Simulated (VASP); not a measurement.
# HfRu3 (Pm-3m) in VASP: single point with PBE

Aim: the single point of HfRu3 with PBE.

Program: VASP 6.6.1. These are calculated values, not measurements. Logs are shortened: lines on timing, memory, paths and dates and some standing lists are left out, and cuts for length are marked.

### 1 The cell of the first run

Symmetry: Pm-3m, No. 221, cubic system. Conventional cell: a = 3.956 Å, b = 3.956 Å, c = 3.956 Å, α = 90.00°, β = 90.00°, γ = 90.00°. Hf (site symmetry m-3m) has 12 Ru at 2.80 Å within 3.7 Å. Ru (site symmetry 4/mmm) has 4 Hf at 2.80 Å and 8 Ru at 2.80 Å within 3.7 Å.

### 2 Single point, PBE

INCAR

```
SYSTEM = HfRu3
PREC     = Accurate       ! precision mode
ENCUT    = 500            ! plane-wave cutoff, eV
EDIFF    = 1E-6           ! SCF threshold, eV
ISMEAR   = 1              ! smearing method
SIGMA    = 0.05           ! smearing width, eV
LREAL    = .FALSE.        ! projectors in reciprocal space
LASPH    = .TRUE.         ! aspherical terms in the spheres
NELM     = 120            ! most SCF steps
ALGO     = Normal         ! electronic algorithm
ISIF     = 2              ! what is computed and relaxed
LWAVE    = .FALSE.        ! write WAVECAR
LCHARG   = .FALSE.        ! write CHGCAR
GGA      = PE             ! functional
NBANDS   = 34             ! bands
GGA_COMPAT= .FALSE.
```

KPOINTS

```
regular mesh
0
G
  7 7 7
  0 0 0
```

POSCAR

```
HfRu3
1.0
    3.9557730000      0.0000000000      0.0000000000
    0.0000000000      3.9557730000      0.0000000000
    0.0000000000      0.0000000000      3.9557730000
Hf Ru
1 3
Direct
    0.0000000000      0.0000000000      0.0000000000
    0.5000000000      0.5000000000      0.0000000000
    0.5000000000      0.0000000000      0.5000000000
    0.0000000000      0.5000000000      0.5000000000
```

Potentials or basis: VASP PAW PBE potentials, release 64 (Hf_pv, Ru_pv).

Command:

```console
$ cat potpaw_PBE.64/Hf_pv/POTCAR potpaw_PBE.64/Ru_pv/POTCAR > POTCAR
$ mpirun -np 1 vasp_std > vasp.out
```

OUTCAR:

```text
SYSTEM = HfRu3
   PREC = Accurate
   ENCUT = 500
   EDIFF = 1E-6
   ISMEAR = 1
   LREAL = .FALSE.
   LASPH = .TRUE.
   NELM = 120
   ISIF = 2
   GGA = PE

 ion  position               nearest neighbor table
   1  0.000  0.000  0.000-   2 2.80   3 2.80   4 2.80   3 2.80   4 2.80   2 2.80   4 2.80   4 2.80
                             2 2.80   3 2.80   3 2.80   2 2.80
   2  0.500  0.500  0.000-   1 2.80   3 2.80   4 2.80   3 2.80   4 2.80   1 2.80   3 2.80   3 2.80
                             1 2.80   4 2.80   4 2.80   1 2.80
   3  0.500  0.000  0.500-   1 2.80   2 2.80   4 2.80   1 2.80   2 2.80   2 2.80   4 2.80   2 2.80
                             1 2.80   4 2.80   1 2.80   4 2.80
   4  0.000  0.500  0.500-   1 2.80   2 2.80   3 2.80   1 2.80   2 2.80   1 2.80   3 2.80   1 2.80
                             2 2.80   3 2.80   2 2.80   3 2.80

  LATTYP: Found a simple cubic cell.
 ALAT       =     3.9557730000

  Lattice vectors:

 A1 = (   3.9557730000,   0.0000000000,   0.0000000000)
 A2 = (   0.0000000000,   3.9557730000,   0.0000000000)
 A3 = (   0.0000000000,   0.0000000000,   3.9557730000)

Analysis of symmetry for initial positions (statically):
=====================================================================
 Subroutine PRICEL returns:
 Original cell was already a primitive cell.

 Routine SETGRP: Setting up the symmetry group for a
 simple cubic supercell.

 Subroutine GETGRP returns: Found 48 space group operations
 (whereof 48 operations were pure point group operations)
 out of a pool of 48 trial point group operations.

The static configuration has the point symmetry O_h .

Analysis of symmetry for dynamics (positions and initial velocities):
=====================================================================
 Subroutine PRICEL returns:
 Original cell was already a primitive cell.

 Routine SETGRP: Setting up the symmetry group for a
 simple cubic supercell.

 Subroutine GETGRP returns: Found 48 space group operations
 (whereof 48 operations were pure point group operations)
 out of a pool of 48 trial point group operations.

The dynamic configuration has the point symmetry O_h .

 Subroutine INISYM returns: Found 48 space group operations
 (whereof 48 operations are pure point group operations),
 and found     1 'primitive' translations

----------------------------------------------------------------------------------------

                                     Primitive cell

  volume of cell :      61.9005

  direct lattice vectors                    reciprocal lattice vectors
     3.955773000  0.000000000  0.000000000     0.252795092  0.000000000  0.000000000
     0.000000000  3.955773000  0.000000000     0.000000000  0.252795092  0.000000000
     0.000000000  0.000000000  3.955773000     0.000000000  0.000000000  0.252795092

  length of vectors
     3.955773000  3.955773000  3.955773000     0.252795092  0.252795092  0.252795092

  position of ions in fractional coordinates (direct lattice)
     0.000000000  0.000000000  0.000000000
     0.500000000  0.500000000  0.000000000
     0.500000000  0.000000000  0.500000000
     0.000000000  0.500000000  0.500000000

  ion indices of the primitive-cell ions
   primitive index   ion index
                 1           1
                 2           2
                 3           3
                 4           4

----------------------------------------------------------------------------------------

 KPOINTS: regular mesh

Automatic generation of k-mesh.
 Grid dimensions read from file:
 generate k-points for:    7    7    7

 Generating k-lattice:

  Cartesian coordinates                     Fractional coordinates (reciprocal lattice)
     0.036113585  0.000000000  0.000000000     0.142857143  0.000000000  0.000000000
     0.000000000  0.036113585  0.000000000     0.000000000  0.142857143  0.000000000
     0.000000000  0.000000000  0.036113585     0.000000000  0.000000000  0.142857143

  Length of vectors
     0.036113585  0.036113585  0.036113585

  Shift w.r.t. Gamma in fractional coordinates (k-lattice)
     0.000000000  0.000000000  0.000000000

 Subroutine IBZKPT returns following result:
 ===========================================

 Found     20 irreducible k-points:

 Following reciprocal coordinates:
            Coordinates               Weight
  0.000000  0.000000  0.000000      1.000000
  0.142857  0.000000  0.000000      6.000000
  0.285714  0.000000  0.000000      6.000000
  0.428571  0.000000  0.000000      6.000000
  0.142857  0.142857  0.000000     12.000000
  0.285714  0.142857  0.000000     24.000000
[... 12 lines left out ...]
  0.428571  0.428571  0.285714     24.000000
  0.428571  0.428571  0.428571      8.000000
   k-points           NKPTS =     20   k-points in BZ     NKDIM =     20   number of bands    NBANDS=     34
   number of dos      NEDOS =    301   number of ions     NIONS =      4
   total plane-waves  NPLWV =  27000
   dimension x,y,z NGX =    30 NGY =   30 NGZ =   30
   dimension x,y,z NGXF=    60 NGYF=   60 NGZF=   60
   ions per type =               1   3
   NGX,Y,Z   is equivalent  to a cutoff of  12.61, 12.61, 12.61 a.u.
   NGXF,Y,Z  is equivalent  to a cutoff of  25.22, 25.22, 25.22 a.u.
 SYSTEM =  HfRu3
   PREC   = accura    normal or accurate (medium, high low for compatibility)
   ISTART =      0    job   : 0-new  1-cont  2-samecut
   ICHARG =      2    charge: 1-file 2-atom 10-const
   ISPIN  =      1    spin polarized calculation?
   LNONCOLLINEAR =      F non collinear calculations
   LSORBIT =      F    spin-orbit coupling
   LASPH  =      T    aspherical Exc in radial PAW
   ENCUT  =  500.0 eV  36.75 Ry    6.06 a.u.   7.21  7.21  7.21*2*pi/ulx,y,z
   NELM   =    120;   NELMIN=  2; NELMDL= -5     # of ELM steps
   EDIFF  = 0.1E-05   stopping-criterion for ELM
   LREAL  =      F    real-space projection
   EDIFFG = 0.1E-04   stopping-criterion for IOM
   NSW    =      0    number of steps for IOM
   IBRION =     -1    ionic relax: 0-MD 1-quasi-New 2-CG
   NFREE  =      0    steps in history (QN), initial steepest desc. (CG)
   ISIF   =      2    stress and relaxation
   ISYM   =      2    0-nonsym 1-usesym 2-fastsym
   POTIM  = 0.5000    time-step for ionic-motion
   TEBEG  =    0.0;   TEEND  =   0.0 temperature during run
   PSTRESS=    0.0 pullay stress
   NELECT =      52.0000    total number of electrons
   NUPDOWN=      -1.0000    fix difference up-down
   EMIN   =  10.00;   EMAX   =-10.00  energy-range for DOS
   EFERMI =   0.00;   METHOD = LEGACY
   ISMEAR =     1;   SIGMA  =   0.05  broadening in eV -4-tet -1-fermi 0-gaus
   EFERMI_NEDOS =   21; number of points for ismear=-14 and -15
   IALGO  =     38    algorithm
   IMIX   =      4    mixing-type and parameters
     AMIX     =   0.40;   BMIX     =  1.00
     AMIX_MAG =   1.60;   BMIX_MAG =  1.00
  volume/ion in A,a.u.               =      15.48       104.43
  Fermi-wavevector in a.u.,A,eV,Ry     =   1.544702  2.919063 32.464901  2.386103
  Thomas-Fermi vector in A             =   2.650185
   LORBIT       =      0    0 simple, 1 ext, 2 COOP (PROOUT), +10 PAW based schemes
   GGA     = PE    functional components
   LHFCALC =     F    Hartree Fock is set to
   AEXX    =    0.0000 exact exchange contribution
   IVDW    =     0    specifies the selected vdW correction
   LEPSILON=     F    determine dielectric tensor
   LRPA    =     F    only Hartree local field effects (RPA)
 non-spin polarized calculation
 Methfessel and Paxton  Order N= 1 SIGMA  =   0.05
  energy-cutoff  :      500.00
  volume of cell :       61.90
 maximum number of plane-waves:      1588
 NGX is ok and might be reduce to    30

 number of electron      51.9999966 magnetization

 Free energy of the ion-electron system (eV)
  ---------------------------------------------------
  ext. energy  EPLUGINS =         0.00000000
  ---------------------------------------------------
  free energy    TOTEN  =       -38.41150323 eV

  energy without entropy =      -38.41021036  energy(sigma->0) =      -38.41107227

 E-fermi :   9.5411     XC(G=0): -13.2442

 val. band max:        9.5297612356   @ k =   0.4286   0.1429   0.0000
 cond. band min:       9.5472671345   @ k =   0.4286   0.4286   0.0000
 fundamental gap:      0.0175058989
 Fermi energy:         9.5410505642

 k-point     1 :       0.0000    0.0000    0.0000
  band No.  band energies     occupation
      1     -32.8318      2.00000
      2     -32.8318      2.00000
      3     -32.8318      2.00000
      4     -32.4998      2.00000
      5     -32.4998      2.00000
      6     -32.4998      2.00000
[... 26 lines left out ...]
     33      14.5115      0.00000
     34      16.1647      0.00000

 k-point     2 :       0.1429    0.0000    0.0000
  band No.  band energies     occupation
      1     -32.8183      2.00000
      2     -32.8183      2.00000
      3     -32.8094      2.00000
      4     -32.5042      2.00000
      5     -32.5042      2.00000
      6     -32.5014      2.00000
[... 26 lines left out ...]
     33      14.5411      0.00000
     34      16.1140      0.00000

 k-point     3 :       0.2857    0.0000    0.0000
  band No.  band energies     occupation
      1     -32.7838      2.00000
      2     -32.7838      2.00000
      3     -32.7463      2.00000
      4     -32.5194      2.00000
      5     -32.5194      2.00000
      6     -32.5049      2.00000
[... 26 lines left out ...]
     33      13.9077      0.00000
     34      16.0160      0.00000

 k-point     4 :       0.4286    0.0000    0.0000
  band No.  band energies     occupation
      1     -32.7491      2.00000
      2     -32.7491      2.00000
      3     -32.6546      2.00000
      4     -32.5458      2.00000
      5     -32.5403      2.00000
      6     -32.5403      2.00000
[... 26 lines left out ...]
     33      13.4606      0.00000
     34      15.9500      0.00000

 k-point     5 :       0.1429    0.1429    0.0000
  band No.  band energies     occupation
      1     -32.8252      2.00000
      2     -32.8047      2.00000
      3     -32.7709      2.00000
      4     -32.5298      2.00000
      5     -32.5076      2.00000
      6     -32.4844      2.00000
[... 473 lines left out ...]
 k-point    18 :       0.4286    0.2857    0.2857
  band No.  band energies     occupation
      1     -32.9119      2.00000
      2     -32.7109      2.00000
      3     -32.7054      2.00000
      4     -32.6729      2.00000
      5     -32.5261      2.00000
      6     -32.4518      2.00000
[... 26 lines left out ...]
     33      13.6094      0.00000
     34      14.9733      0.00000

 k-point    19 :       0.4286    0.4286    0.2857
  band No.  band energies     occupation
      1     -32.9458      2.00000
      2     -32.7485      2.00000
      3     -32.7119      2.00000
      4     -32.7096      2.00000
      5     -32.4768      2.00000
      6     -32.4255      2.00000
[... 26 lines left out ...]
     33      13.6459      0.00000
     34      14.8623      0.00000

 k-point    20 :       0.4286    0.4286    0.4286
  band No.  band energies     occupation
      1     -32.9923      2.00000
      2     -32.7530      2.00000
      3     -32.7522      2.00000
      4     -32.7522      2.00000
      5     -32.4197      2.00000
      6     -32.4197      2.00000
[... 26 lines left out ...]
     33      13.8800      0.00000
     34      14.5084      0.00000

------------------------ aborting loop because EDIFF is reached ----------------------------------------

  FORCE on cell =-STRESS in cart. coord.  units (eV):
  Direction    XX          YY          ZZ          XY          YZ          ZX
  --------------------------------------------------------------------------------------
  -------------------------------------------------------------------------------------
  Total       -0.7359519     -0.7359519     -0.7359519      0.0000000     -0.0000000      0.0000000
  in kB      -19.0487268    -19.0487268    -19.0487268      0.0000000     -0.0000000      0.0000000
  external PRESSURE =     -19.0487268 kB  Pullay stress =       0.0000000 kB

 VOLUME and BASIS-vectors are now :
 -----------------------------------------------------------------------------
  energy-cutoff  :      500.00
  volume of cell :       61.90
      direct lattice vectors                 reciprocal lattice vectors
     3.955773000  0.000000000  0.000000000     0.252795092  0.000000000  0.000000000
     0.000000000  3.955773000  0.000000000     0.000000000  0.252795092  0.000000000
     0.000000000  0.000000000  3.955773000     0.000000000  0.000000000  0.252795092

 POSITION                                       TOTAL-FORCE (eV/Angst)
 -----------------------------------------------------------------------------------
      0.00000      0.00000      0.00000         0.000000      0.000000      0.000000
      1.97789      1.97789      0.00000         0.000000      0.000000      0.000000
      1.97789      0.00000      1.97789         0.000000      0.000000      0.000000
      0.00000      1.97789      1.97789         0.000000      0.000000      0.000000
 -----------------------------------------------------------------------------------
    total drift:                                0.000000      0.000000     -0.000000

  FREE ENERGIE OF THE ION-ELECTRON SYSTEM (eV)
  ---------------------------------------------------
  free  energy   TOTEN  =       -38.4115032281 eV

  energy  without entropy=      -38.4102103606  energy(sigma->0) =      -38.41107227
```

Wall time 46 s (1 thread of Intel Xeon (Emerald Rapids), shared host); peak memory 0.18 GiB.

Results:

```yaml
Free_energy: -38.4115 eV
Pressure: -1.9 GPa
Band_gap_on_the_k_mesh: zero (bands 26 and 27 overlap by 2.62 eV)
```

Caveat: spin-orbit coupling is left out, which moves the levels of the heavy elements.
